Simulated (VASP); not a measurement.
# PtSO in VASP: further runs

PtSO is run at these levels: r2SCAN; tasks: single point.

Everything below comes from runs of VASP 6.6.1. Logs are shortened: lines on timing, memory, paths and dates and some standing lists are left out, and cuts for length are marked.

## 1. The cell of the first run

The cell holds a slab with vacuum, 3 atoms: a = 3.241 Å, b = 3.241 Å, c = 18.391 Å, α = 90.00°, β = 90.00°, γ = 120.00°.

## 2. Single point, r2SCAN (plane stretched by 0.97)

Contents of POSCAR:

```
PtSO
1.0
    3.2409369146      0.0000000000      0.0000000000
   -1.6204684573      2.8067337001      0.0000000000
    0.0000000000      0.0000000000     18.3910000000
Pt O S
1 1 1
Direct
    0.0000000000      0.0000000000      0.4982518966
    0.3333333333      0.6666666667      0.5650042791
    0.3333333333      0.6666666667      0.4349957209
```

Contents of INCAR.step1:

```
ALGO = Normal
DIPOL = 0.5 0.5 0.499
EDIFF = 1E-5
ENCUT = 580
GGA = PE
GGA_COMPAT = F
IDIPOL = 3
ISMEAR = -1
LASPH = T
LCHARG = F
LDIPOL = T
LREAL = F
LWAVE = T
NBANDS = 18
NELM = 120
NELMDL = -8
PREC = Accurate
SIGMA = 0.02
```

Contents of INCAR.step2:

```
ALGO = Normal
DIPOL = 0.5 0.5 0.499
EDIFF = 1E-6
ENCUT = 580
GGA_COMPAT = F
IDIPOL = 3
ISIF = 2
ISMEAR = -1
ISTART = 1
LASPH = T
LCHARG = F
LDIPOL = T
LMIXTAU = T
LREAL = F
LWAVE = F
METAGGA = R2SCAN
NBANDS = 18
NELM = 120
PREC = Accurate
SIGMA = 0.02
```

Contents of KPOINTS:

```
k-points
0
Gamma
  12 12 1
```

Potentials or basis: VASP PAW PBE potentials, release 64 (Pt, O, S).

Command:

```console
$ cat potpaw_PBE.64/Pt/POTCAR potpaw_PBE.64/O/POTCAR potpaw_PBE.64/S/POTCAR > POTCAR
$ cp INCAR.step1 INCAR
$ mpirun -np 1 vasp_std > vasp.out
$ cp INCAR.step2 INCAR
$ mpirun -np 1 vasp_std > vasp.out
```

OUTCAR:

```text
EDIFF = 1E-6
   ENCUT = 580
   ISIF = 2
   ISMEAR = -1
   ISTART = 1
   LASPH = T
   LREAL = F
   METAGGA = R2SCAN
   NELM = 120
   PREC = Accurate

 ion  position               nearest neighbor table
   1  0.000  0.000  0.498-   3 2.20   3 2.20   3 2.20   2 2.24   2 2.24   2 2.24
   2  0.333  0.667  0.565-   1 2.24   1 2.24   1 2.24
   3  0.333  0.667  0.435-   1 2.20   1 2.20   1 2.20

  LATTYP: Found a hexagonal cell.
 ALAT       =     3.2409369146
 C/A-ratio  =     5.6745936390

  Lattice vectors:

 A1 = (   3.2409369146,   0.0000000000,   0.0000000000)
 A2 = (  -1.6204684573,   2.8067337001,   0.0000000000)
 A3 = (   0.0000000000,   0.0000000000,  18.3910000000)

Analysis of symmetry for initial positions (statically):
=====================================================================
 Subroutine PRICEL returns:
 Original cell was already a primitive cell.

 Routine SETGRP: Setting up the symmetry group for a
 hexagonal supercell.

 Subroutine GETGRP returns: Found  6 space group operations
 (whereof  6 operations were pure point group operations)
 out of a pool of 24 trial point group operations.

The static configuration has the point symmetry C_3v.

Analysis of symmetry for dynamics (positions and initial velocities):
=====================================================================
 Subroutine PRICEL returns:
 Original cell was already a primitive cell.

 Routine SETGRP: Setting up the symmetry group for a
 hexagonal supercell.

 Subroutine GETGRP returns: Found  6 space group operations
 (whereof  6 operations were pure point group operations)
 out of a pool of 24 trial point group operations.

The dynamic configuration has the point symmetry C_3v.

 Subroutine INISYM returns: Found  6 space group operations
 (whereof  6 operations are pure point group operations),
 and found     1 'primitive' translations

----------------------------------------------------------------------------------------

                                     Primitive cell

  volume of cell :     167.2928

  direct lattice vectors                    reciprocal lattice vectors
     3.240936915  0.000000000  0.000000000     0.308552751  0.178143014  0.000000000
    -1.620468457  2.806733700  0.000000000     0.000000000  0.356286027  0.000000000
     0.000000000  0.000000000 18.391000000     0.000000000  0.000000000  0.054374422

  length of vectors
     3.240936915  3.240936915 18.391000000     0.356286027  0.356286027  0.054374422

  position of ions in fractional coordinates (direct lattice)
     0.000000000  0.000000000  0.498251897
     0.333333333  0.666666667  0.565004279
     0.333333333  0.666666667  0.434995721

  ion indices of the primitive-cell ions
   primitive index   ion index
                 1           1
                 2           2
                 3           3

----------------------------------------------------------------------------------------

 KPOINTS: k-points

Automatic generation of k-mesh.
 Grid dimensions read from file:
 generate k-points for:   12   12    1

 Generating k-lattice:

  Cartesian coordinates                     Fractional coordinates (reciprocal lattice)
     0.025712729  0.014845251  0.000000000     0.083333333  0.000000000  0.000000000
     0.000000000  0.029690502  0.000000000     0.000000000  0.083333333  0.000000000
     0.000000000  0.000000000  0.054374422     0.000000000  0.000000000  1.000000000

  Length of vectors
     0.029690502  0.029690502  0.054374422

  Shift w.r.t. Gamma in fractional coordinates (k-lattice)
     0.000000000  0.000000000  0.000000000

 Subroutine IBZKPT returns following result:
 ===========================================

 Found     19 irreducible k-points:

 Following reciprocal coordinates:
            Coordinates               Weight
  0.000000  0.000000  0.000000      1.000000
  0.083333 -0.000000  0.000000      6.000000
  0.166667 -0.000000  0.000000      6.000000
  0.250000 -0.000000  0.000000      6.000000
  0.333333  0.000000  0.000000      6.000000
  0.416667  0.000000  0.000000      6.000000
[... 11 lines left out ...]
  0.333333  0.250000  0.000000     12.000000
  0.333333  0.333333  0.000000      2.000000
   k-points           NKPTS =     19   k-points in BZ     NKDIM =     19   number of bands    NBANDS=     18
   number of dos      NEDOS =    301   number of ions     NIONS =      3
   total plane-waves  NPLWV = 112896
   dimension x,y,z NGX =    28 NGY =   28 NGZ =  144
   dimension x,y,z NGXF=    56 NGYF=   56 NGZF=  288
   ions per type =               1   1   1
   NGX,Y,Z   is equivalent  to a cutoff of  14.36, 14.36, 13.02 a.u.
   NGXF,Y,Z  is equivalent  to a cutoff of  28.73, 28.73, 26.03 a.u.
 SYSTEM =  unknown system
   PREC   = accura    normal or accurate (medium, high low for compatibility)
   ISTART =      1    job   : 0-new  1-cont  2-samecut
   ICHARG =      0    charge: 1-file 2-atom 10-const
   ISPIN  =      1    spin polarized calculation?
   LNONCOLLINEAR =      F non collinear calculations
   LSORBIT =      F    spin-orbit coupling
   LASPH  =      T    aspherical Exc in radial PAW
   ENCUT  =  580.0 eV  42.63 Ry    6.53 a.u.   6.36  6.36 36.11*2*pi/ulx,y,z
   NELM   =    120;   NELMIN=  2; NELMDL=  0     # of ELM steps
   EDIFF  = 0.1E-05   stopping-criterion for ELM
   LREAL  =      F    real-space projection
   EDIFFG = 0.1E-04   stopping-criterion for IOM
   NSW    =      0    number of steps for IOM
   IBRION =     -1    ionic relax: 0-MD 1-quasi-New 2-CG
   NFREE  =      0    steps in history (QN), initial steepest desc. (CG)
   ISIF   =      2    stress and relaxation
   ISYM   =      2    0-nonsym 1-usesym 2-fastsym
   POTIM  = 0.5000    time-step for ionic-motion
   TEBEG  =    0.0;   TEEND  =   0.0 temperature during run
   PSTRESS=    0.0 pullay stress
   NELECT =      22.0000    total number of electrons
   NUPDOWN=      -1.0000    fix difference up-down
   EMIN   =  10.00;   EMAX   =-10.00  energy-range for DOS
   EFERMI =   0.00;   METHOD = LEGACY
   ISMEAR =    -1;   SIGMA  =   0.02  broadening in eV -4-tet -1-fermi 0-gaus
   EFERMI_NEDOS =   21; number of points for ismear=-14 and -15
   IALGO  =     38    algorithm
   IMIX   =      4    mixing-type and parameters
     AMIX     =   0.40;   BMIX     =  1.00
     AMIX_MAG =   1.60;   BMIX_MAG =  1.00
  volume/ion in A,a.u.               =      55.76       376.32
  Fermi-wavevector in a.u.,A,eV,Ry     =   0.832511  1.573218  9.429853  0.693075
  Thomas-Fermi vector in A             =   1.945579
   LORBIT       =      0    0 simple, 1 ext, 2 COOP (PROOUT), +10 PAW based schemes
   METAGGA = R2SCAN    functional components
   LHFCALC =     F    Hartree Fock is set to
   AEXX    =    0.0000 exact exchange contribution
   IVDW    =     0    specifies the selected vdW correction
   LEPSILON=     F    determine dielectric tensor
   LRPA    =     F    only Hartree local field effects (RPA)
 non-spin polarized calculation
  energy-cutoff  :      580.00
  volume of cell :      167.29
 maximum number of plane-waves:      5353
 NGX is ok and might be reduce to    28
   NGX = 13   NGY = 13   NGZ = 73

 number of electron      22.0000001 magnetization

 dipolmoment           0.000000      0.000000      0.179625 electrons x Angstroem

 Free energy of the ion-electron system (eV)
  ---------------------------------------------------
  ext. energy  EPLUGINS =         0.00000000
  ---------------------------------------------------
  free energy    TOTEN  =       -64.27451932 eV

  energy without entropy =      -64.27451932  energy(sigma->0) =      -64.27451932

 E-fermi :  -2.7369     XC(G=0):  -3.4852

 val. band max:       -3.0730221831   @ k =   0.0833   0.0833   0.0000
 cond. band min:      -2.4061220503   @ k =   0.1667   0.1667   0.0000
 fundamental gap:      0.6669001329
 Fermi energy:        -2.7368814918

 k-point     1 :       0.0000    0.0000    0.0000
  band No.  band energies     occupation
      1     -22.0598      2.00000
      2     -19.1025      2.00000
      3     -10.8073      2.00000
      4     -10.1371      2.00000
      5     -10.1371      2.00000
      6      -8.1051      2.00000
[... 10 lines left out ...]
     17       4.4395      0.00000
     18       5.1565      0.00000

 k-point     2 :       0.0833   -0.0000    0.0000
  band No.  band energies     occupation
      1     -22.0109      2.00000
      2     -19.0669      2.00000
      3     -10.7408      2.00000
      4     -10.2140      2.00000
      5     -10.0696      2.00000
      6      -8.1516      2.00000
[... 10 lines left out ...]
     17       4.7282      0.00000
     18       5.3074      0.00000

 k-point     3 :       0.1667   -0.0000    0.0000
  band No.  band energies     occupation
      1     -21.8802      2.00000
      2     -18.9600      2.00000
      3     -10.7671      2.00000
      4     -10.1766      2.00000
      5      -9.9074      2.00000
      6      -8.2217      2.00000
[... 10 lines left out ...]
     17       5.3134      0.00000
     18       5.6355      0.00000

 k-point     4 :       0.2500   -0.0000    0.0000
  band No.  band energies     occupation
      1     -21.7096      2.00000
      2     -18.7877      2.00000
      3     -11.0604      2.00000
      4      -9.8006      2.00000
      5      -9.7728      2.00000
      6      -8.2266      2.00000
[... 270 lines left out ...]
      4     -10.2338      2.00000
      5      -9.0110      2.00000
      6      -7.9572      2.00000
[... 10 lines left out ...]
     17       6.1680      0.00000
     18       6.6586      0.00000

 k-point    18 :       0.3333    0.2500    0.0000
  band No.  band energies     occupation
      1     -21.3545      2.00000
      2     -18.2266      2.00000
      3     -11.3036      2.00000
      4     -10.2535      2.00000
      5      -8.9570      2.00000
      6      -7.7829      2.00000
[... 10 lines left out ...]
     17       6.7664      0.00000
     18       7.6386      0.00000

 k-point    19 :       0.3333    0.3333    0.0000
  band No.  band energies     occupation
      1     -21.3366      2.00000
      2     -18.1879      2.00000
      3     -11.2848      2.00000
      4     -10.2473      2.00000
      5      -8.7731      2.00000
      6      -8.0700      2.00000
[... 10 lines left out ...]
     17       7.5661      0.00000
     18       7.8222      0.00000

------------------------ aborting loop because EDIFF is reached ----------------------------------------

 vacuum level on the upper side and lower side of the slab       (xc-potential included)         1.685        -1.790

  FORCE on cell =-STRESS in cart. coord.  units (eV):
  Direction    XX          YY          ZZ          XY          YZ          ZX
  --------------------------------------------------------------------------------------
  -------------------------------------------------------------------------------------
  Total        3.7044152      3.7044152      2.2778327     -0.0000000     -0.0000000      0.0000000
  in kB       35.4775086     35.4775086     21.8150026     -0.0000000     -0.0000000      0.0000000
  external PRESSURE =      30.9233399 kB  Pullay stress =       0.0000000 kB

 VOLUME and BASIS-vectors are now :
 -----------------------------------------------------------------------------
  energy-cutoff  :      580.00
  volume of cell :      167.29
      direct lattice vectors                 reciprocal lattice vectors
     3.240936915  0.000000000  0.000000000     0.308552751  0.178143014  0.000000000
    -1.620468457  2.806733700  0.000000000     0.000000000  0.356286027  0.000000000
     0.000000000  0.000000000 18.391000000     0.000000000  0.000000000  0.054374422

 POSITION                                       TOTAL-FORCE (eV/Angst)
 -----------------------------------------------------------------------------------
      0.00000      0.00000      9.16335        -0.000000      0.000000      0.575527
     -0.00000      1.87116     10.39099         0.000000     -0.000000      0.683135
     -0.00000      1.87116      8.00001        -0.000000      0.000000     -1.258663
 -----------------------------------------------------------------------------------
    total drift:                                0.000001     -0.000000      0.000795

  FREE ENERGIE OF THE ION-ELECTRON SYSTEM (eV)
  ---------------------------------------------------
  free  energy   TOTEN  =       -64.2745193242 eV

  energy  without entropy=      -64.2745193196  energy(sigma->0) =      -64.27451932

 vacuum level on the upper side and lower side of the slab         5.107         1.531
```

Wall time 5.3 min (1 thread of AMD EPYC 7R13 (Zen 3), shared host); peak memory 0.38 GiB.

Results:

- Free energy: -64.2745 eV
- Largest force: 1.259 eV/Å
- Band gap on the k mesh: 0.67 eV (least direct gap 0.93 eV)

Forces in eV/Å, atoms in the order of the input:
```
Pt   0.000  0.000  0.576
O    0.000  0.000  0.683
S    0.000  0.000 -1.259
```

Levels at points of the mesh, in eV from the valence-band top:
```tsv
k point	band 8	band 9	band 10	band 11	band 12	band 13	band 14	band 15
(0.00, 0.00, 0.00)	-2.02	-1.03	-0.06	-0.06	1.80	1.80	3.60	4.81
(0.50, 0.00, 0.00)	-3.23	-2.24	-1.91	-1.51	1.35	2.11	5.19	7.46
```

Caveat: the cell differs from its parent crystal (plane stretched by 0.97); the PAW data sets were made with another functional, which shifts forces and pressure a little; spin-orbit coupling is left out, which moves the levels of the heavy elements.

[end of part 1 of 2]
